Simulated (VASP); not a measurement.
# Al3GaAs4 (Pmm2) in VASP: single point with HSE06

Aim: the single point of Al3GaAs4 with HSE06.

All numbers are computed with VASP 6.6.1; they aren't measurements. Logs are shortened: lines on timing, memory, paths and dates and some standing lists are left out, and cuts for length are marked.

## 1. The cell of the first run

It takes space group Pmm2 (No. 25, orthorhombic). Conventional cell: a = 4.016 Å, b = 8.028 Å, c = 5.671 Å, α = 90.00°, β = 90.00°, γ = 90.00°. Al (site symmetry m) has 4 As at 2.46 Å within 3.2 Å. Within 3.2 Å of Al (site symmetry mm2) lie 4 As at 2.46 Å. As (site symmetry m) has 3 Al at 2.46 Å and 1 Ga at 2.46 Å within 3.2 Å. As (site symmetry mm2) has 4 Al at 2.46 Å within 3.2 Å. As (site symmetry mm2) has 2 Al at 2.46 Å and 2 Ga at 2.46 Å within 3.2 Å. Ga (site symmetry mm2) has 4 As at 2.46 Å within 3.2 Å.

## 2. Single point, HSE06

Input file POSCAR:

```
Al3GaAs4
1.0
    4.0161484720      0.0000000000      0.0000000000
    0.0000000000      8.0282496333      0.0000000000
    0.0000000000      0.0000000000      5.6710988582
Al As Ga
3 4 1
Direct
    0.0000000000      0.7497988411      0.0000362120
    0.5000000000      0.0000000000      0.5005636556
    0.0000000000      0.2502011589      0.0000362120
    0.5000000000      0.7501811597      0.2495383796
    0.0000000000      0.0000000000      0.7503419566
    0.5000000000      0.2498188403      0.2495383796
    0.0000000000      0.5000000000      0.7502534569
    0.5000000000      0.5000000000      0.4996917477
```

Input file INCAR.step1:

```
PREC     = Accurate       # precision mode
ENCUT    = 400            # plane-wave cutoff, eV
EDIFF    = 1E-5           # SCF threshold, eV
ISMEAR   = 0              # smearing method
SIGMA    = 0.01           # smearing width, eV
LREAL    = F              # projectors in reciprocal space
LASPH    = T              # aspherical terms in the spheres
NELM     = 120            # most SCF steps
ALGO     = Normal         # electronic algorithm
ISIF     = 2              # what is computed and relaxed
LWAVE    = T              # write WAVECAR
LCHARG   = F              # write CHGCAR
NBANDS   = 31             # bands
GGA      = PE             # functional
GGA_COMPAT= F            
KPAR     = 4
```

Input file INCAR.step2:

```
PREC     = Accurate       # precision mode
ENCUT    = 400            # plane-wave cutoff, eV
EDIFF    = 1E-6           # SCF threshold, eV
ISMEAR   = 0              # smearing method
SIGMA    = 0.01           # smearing width, eV
LREAL    = F              # projectors in reciprocal space
LASPH    = T              # aspherical terms in the spheres
NELM     = 120            # most SCF steps
ALGO     = Normal         # electronic algorithm
ISIF     = 2              # what is computed and relaxed
LWAVE    = F              # write WAVECAR
LCHARG   = F              # write CHGCAR
GGA      = PE             # functional
LHFCALC  = T              # exact exchange
HFSCREEN = 0.2079         # screening, 1/A
PRECFOCK = Normal       
NBANDS   = 31             # bands
ISTART   = 1            
GGA_COMPAT= F            
KPAR     = 4
```

Input file KPOINTS:

```
regular mesh
0
Gamma
  4 2 4
```

Potentials or basis: VASP PAW PBE potentials, release 64 (Al, As, Ga_d).

Started as:

```
$ cat potpaw_PBE.64/Al/POTCAR potpaw_PBE.64/As/POTCAR potpaw_PBE.64/Ga_d/POTCAR > POTCAR
$ cp INCAR.step1 INCAR
$ mpirun -np 4 vasp_std > vasp.out
$ cp INCAR.step2 INCAR
$ mpirun -np 4 vasp_std > vasp.out
```

OUTCAR:

```text
PREC = Accurate
   ENCUT = 400
   EDIFF = 1E-6
   ISMEAR = 0
   LREAL = F
   LASPH = T
   NELM = 120
   ISIF = 2
   GGA = PE
   LHFCALC = T
   HFSCREEN = 0.2079
   PRECFOCK = Normal
   ISTART = 1

 ion  position               nearest neighbor table
   1  0.000  0.750  0.000-   7 2.46   4 2.46   4 2.46   5 2.46
   2  0.500  0.000  0.501-   5 2.46   5 2.46   6 2.46   4 2.46
   3  0.000  0.250  0.000-   7 2.46   6 2.46   6 2.46   5 2.46
   4  0.500  0.750  0.250-   1 2.46   1 2.46   8 2.46   2 2.46
   5  0.000  0.000  0.750-   2 2.46   2 2.46   3 2.46   1 2.46
   6  0.500  0.250  0.250-   3 2.46   3 2.46   8 2.46   2 2.46
   7  0.000  0.500  0.750-   1 2.46   3 2.46   8 2.46   8 2.46
   8  0.500  0.500  0.500-   4 2.46   6 2.46   7 2.46   7 2.46

  LATTYP: Found a simple orthorhombic cell.
 ALAT       =     4.0161484720
 B/A-ratio  =     1.4120740052
 C/A-ratio  =     1.9989922408

  Lattice vectors:

 A1 = (  -4.0161484720,   0.0000000000,   0.0000000000)
 A2 = (   0.0000000000,   0.0000000000,   5.6710988582)
 A3 = (   0.0000000000,   8.0282496333,   0.0000000000)

Analysis of symmetry for initial positions (statically):
=====================================================================
 Subroutine PRICEL returns:
 Original cell was already a primitive cell.

 Routine SETGRP: Setting up the symmetry group for a
 simple orthorhombic supercell.

 Subroutine GETGRP returns: Found  4 space group operations
 (whereof  4 operations were pure point group operations)
 out of a pool of  8 trial point group operations.

The static configuration has the point symmetry C_2v.

Analysis of symmetry for dynamics (positions and initial velocities):
=====================================================================
 Subroutine PRICEL returns:
 Original cell was already a primitive cell.

 Routine SETGRP: Setting up the symmetry group for a
 simple orthorhombic supercell.

 Subroutine GETGRP returns: Found  4 space group operations
 (whereof  4 operations were pure point group operations)
 out of a pool of  8 trial point group operations.

The dynamic configuration has the point symmetry C_2v.

 Subroutine INISYM returns: Found  4 space group operations
 (whereof  4 operations are pure point group operations),
 and found     1 'primitive' translations

----------------------------------------------------------------------------------------

                                     Primitive cell

  volume of cell :     182.8512

  direct lattice vectors                    reciprocal lattice vectors
     4.016148472  0.000000000  0.000000000     0.248994779  0.000000000  0.000000000
     0.000000000  8.028249633  0.000000000     0.000000000  0.124560153  0.000000000
     0.000000000  0.000000000  5.671098858     0.000000000  0.000000000  0.176332669

  length of vectors
     4.016148472  8.028249633  5.671098858     0.248994779  0.124560153  0.176332669

  position of ions in fractional coordinates (direct lattice)
     0.000000000  0.749798841  0.000036212
     0.500000000  0.000000000  0.500563656
     0.000000000  0.250201159  0.000036212
     0.500000000  0.750181160  0.249538380
     0.000000000  0.000000000  0.750341957
     0.500000000  0.249818840  0.249538380
     0.000000000  0.500000000  0.750253457
     0.500000000  0.500000000  0.499691748

  ion indices of the primitive-cell ions
   primitive index   ion index
                 1           1
                 2           2
                 3           3
                 4           4
                 5           5
                 6           6
                 7           7
                 8           8

----------------------------------------------------------------------------------------

 KPOINTS: regular mesh

Automatic generation of k-mesh.
 Grid dimensions read from file:
 generate k-points for:    4    2    4

 Generating k-lattice:

  Cartesian coordinates                     Fractional coordinates (reciprocal lattice)
     0.062248695  0.000000000  0.000000000     0.250000000  0.000000000  0.000000000
     0.000000000  0.062280076  0.000000000     0.000000000  0.500000000  0.000000000
     0.000000000  0.000000000  0.044083167     0.000000000  0.000000000  0.250000000

  Length of vectors
     0.062248695  0.062280076  0.044083167

  Shift w.r.t. Gamma in fractional coordinates (k-lattice)
     0.000000000  0.000000000  0.000000000

 Subroutine IBZKPT returns following result:
 ===========================================

 Found     18 irreducible k-points:

 Following reciprocal coordinates:
            Coordinates               Weight
  0.000000  0.000000  0.000000      1.000000
  0.250000  0.000000  0.000000      2.000000
  0.500000  0.000000  0.000000      1.000000
  0.000000  0.500000  0.000000      1.000000
  0.250000  0.500000  0.000000      2.000000
  0.500000  0.500000  0.000000      1.000000
[... 10 lines left out ...]
  0.250000  0.500000  0.500000      2.000000
  0.500000  0.500000  0.500000      1.000000
   k-points           NKPTS =     18   k-points in BZ     NKDIM =     32   number of bands    NBANDS=     31
   number of dos      NEDOS =    301   number of ions     NIONS =      8
   total plane-waves  NPLWV =  60480
   dimension x,y,z NGX =    28 NGY =   54 NGZ =   40
   dimension x,y,z NGXF=    56 NGYF=  108 NGZF=   80
   ions per type =               3   4   1
   NGX,Y,Z   is equivalent  to a cutoff of  11.59, 11.18, 11.73 a.u.
   NGXF,Y,Z  is equivalent  to a cutoff of  23.18, 22.36, 23.45 a.u.
 SYSTEM =  unknown system
   PREC   = accura    normal or accurate (medium, high low for compatibility)
   ISTART =      1    job   : 0-new  1-cont  2-samecut
   ICHARG =      0    charge: 1-file 2-atom 10-const
   ISPIN  =      1    spin polarized calculation?
   LNONCOLLINEAR =      F non collinear calculations
   LSORBIT =      F    spin-orbit coupling
   LASPH  =      T    aspherical Exc in radial PAW
   ENCUT  =  400.0 eV  29.40 Ry    5.42 a.u.   6.55 13.09  9.25*2*pi/ulx,y,z
   NELM   =    120;   NELMIN=  2; NELMDL=  0     # of ELM steps
   EDIFF  = 0.1E-05   stopping-criterion for ELM
   LREAL  =      F    real-space projection
   EDIFFG = 0.1E-04   stopping-criterion for IOM
   NSW    =      0    number of steps for IOM
   IBRION =     -1    ionic relax: 0-MD 1-quasi-New 2-CG
   NFREE  =      0    steps in history (QN), initial steepest desc. (CG)
   ISIF   =      2    stress and relaxation
   ISYM   =      3    0-nonsym 1-usesym 2-fastsym
   POTIM  = 0.5000    time-step for ionic-motion
   TEBEG  =    0.0;   TEEND  =   0.0 temperature during run
   PSTRESS=    0.0 pullay stress
   NELECT =      42.0000    total number of electrons
   NUPDOWN=      -1.0000    fix difference up-down
   EMIN   =  10.00;   EMAX   =-10.00  energy-range for DOS
   EFERMI =   0.00;   METHOD = LEGACY
   ISMEAR =     0;   SIGMA  =   0.01  broadening in eV -4-tet -1-fermi 0-gaus
   EFERMI_NEDOS =   21; number of points for ismear=-14 and -15
   IALGO  =     38    algorithm
   IMIX   =      1    mixing-type and parameters
     AMIX     =   0.40;   BMIX     =  1.00
     AMIX_MAG =   1.60;   BMIX_MAG =  1.00
  volume/ion in A,a.u.               =      22.86       154.24
  Fermi-wavevector in a.u.,A,eV,Ry     =   1.002594  1.894629 13.676518  1.005196
  Thomas-Fermi vector in A             =   2.135092
   LORBIT       =      0    0 simple, 1 ext, 2 COOP (PROOUT), +10 PAW based schemes
   GGA     = PE    functional components
   LHFCALC =     T    Hartree Fock is set to
   PRECFOCK=normal    Normal, Fast or Accurate (Low or Medium for compatibility)
   ENCUT4O =  -1.0   cutoff for four orbital integrals eV
   NKREDX  =     1    reduce k-point grid by
   NKREDY  =     1    reduce k-point grid by
   NKREDZ  =     1    reduce k-point grid by
   AEXX    =    0.2500 exact exchange contribution
   HFSCREEN=    0.2079 screening length (either q_TF or 0.3 A-1)
   HFSCREENC=   0.2079 screening length for correlation (either q_TF or 0.3 A-1)
   ENCUTFOCK=  -1.0 apply spherical cutoff to Coloumb kernel
   IVDW    =     0    specifies the selected vdW correction
   LEPSILON=     F    determine dielectric tensor
   LRPA    =     F    only Hartree local field effects (RPA)
 non-spin polarized calculation
 Gauss-broadening in eV      SIGMA  =   0.01
  energy-cutoff  :      400.00
  volume of cell :      182.85
 maximum number of plane-waves:      3362
 NGX is ok and might be reduce to    28
  NGX = 20; NGY = 40; NGZ = 28

 number of electron      41.9999997 magnetization

 Free energy of the ion-electron system (eV)
  ---------------------------------------------------
  ext. energy  EPLUGINS =         0.00000000
  ---------------------------------------------------
  free energy    TOTEN  =       -42.61514940 eV

  energy without entropy =      -42.61514940  energy(sigma->0) =      -42.61514940

 E-fermi :   3.4300     XC(G=0):  -7.6239

 val. band max:        3.3788317401   @ k =   0.0000   0.0000   0.0000
 cond. band min:       5.4716376694   @ k =   0.5000   0.0000   0.0000
 fundamental gap:      2.0928059293
 Fermi energy:         3.4299516156

 k-point     1 :       0.0000    0.0000    0.0000
  band No.  band energies     occupation
      1     -13.6778      2.00000
      2     -13.6635      2.00000
      3     -13.6405      2.00000
      4     -13.5932      2.00000
      5     -13.5792      2.00000
      6      -9.8705      2.00000
[... 23 lines left out ...]
     30       9.9995      0.00000
     31      10.0656      0.00000

 k-point     2 :       0.2500    0.0000    0.0000
  band No.  band energies     occupation
      1     -13.6759      2.00000
      2     -13.6621      2.00000
      3     -13.6432      2.00000
      4     -13.5900      2.00000
      5     -13.5836      2.00000
      6      -9.4120      2.00000
[... 536 lines left out ...]
 k-point    18 :       0.5000    0.5000    0.5000
  band No.  band energies     occupation
      1     -13.6842      2.00000
      2     -13.6616      2.00000
      3     -13.6379      2.00000
      4     -13.5879      2.00000
      5     -13.5852      2.00000
      6      -7.9769      2.00000
[... 23 lines left out ...]
     30      10.9277      0.00000
     31      10.9317      0.00000

------------------------ aborting loop because EDIFF is reached ----------------------------------------

  FORCE on cell =-STRESS in cart. coord.  units (eV):
  Direction    XX          YY          ZZ          XY          YZ          ZX
  --------------------------------------------------------------------------------------
  -------------------------------------------------------------------------------------
  Total        0.3475236      0.4000149     -0.4517024      0.0000000      0.0000000      0.0000000
  in kB        3.0450686      3.5050071     -3.9579029      0.0000000      0.0000000      0.0000000
  external PRESSURE =       0.8640576 kB  Pullay stress =       0.0000000 kB

 VOLUME and BASIS-vectors are now :
 -----------------------------------------------------------------------------
  energy-cutoff  :      400.00
  volume of cell :      182.85
      direct lattice vectors                 reciprocal lattice vectors
     4.016148472  0.000000000  0.000000000     0.248994779  0.000000000  0.000000000
     0.000000000  8.028249633  0.000000000     0.000000000  0.124560153  0.000000000
     0.000000000  0.000000000  5.671098858     0.000000000  0.000000000  0.176332669

 POSITION                                       TOTAL-FORCE (eV/Angst)
 -----------------------------------------------------------------------------------
      0.00000      6.01957      0.00021        -0.000000     -0.000117     -0.000415
      2.00807      0.00000      2.83875         0.000000      0.000000     -0.011678
      0.00000      2.00868      0.00021        -0.000000      0.000117     -0.000415
      2.00807      6.02264      1.41516         0.000000      0.020442     -0.014531
      0.00000      0.00000      4.25526         0.000000      0.000000      0.002057
      2.00807      2.00561      1.41516         0.000000     -0.020442     -0.014531
      0.00000      4.01412      4.25476         0.000000      0.000000      0.033830
      2.00807      4.01412      2.83380         0.000000      0.000000      0.005684
 -----------------------------------------------------------------------------------
    total drift:                                0.000006     -0.000001     -0.000013

  FREE ENERGIE OF THE ION-ELECTRON SYSTEM (eV)
  ---------------------------------------------------
  free  energy   TOTEN  =       -42.6151494017 eV

  energy  without entropy=      -42.6151494017  energy(sigma->0) =      -42.61514940
```

Wall time 14 min (4 MPI ranks of Intel Xeon Platinum 8559C (Emerald Rapids), shared host); peak memory 0.42 GiB.

What came out:

```
Free energy            : -42.6151 eV
Pressure               : 0.1 GPa
Largest force          : 0.034 eV/Å
Band gap on the k mesh : 2.09 eV (least direct gap 2.10 eV)
```

Forces on the atoms (eV/Å):
```
Al   0.000  0.000  0.000
Al   0.000  0.000 -0.012
Al   0.000  0.000  0.000
As   0.000  0.020 -0.015
As   0.000  0.000  0.002
As   0.000 -0.020 -0.015
As   0.000  0.000  0.034
Ga   0.000  0.000  0.006
```

Caveat: the PAW data sets were made with another functional, which shifts forces and pressure a little. A k mesh can miss the band edges.
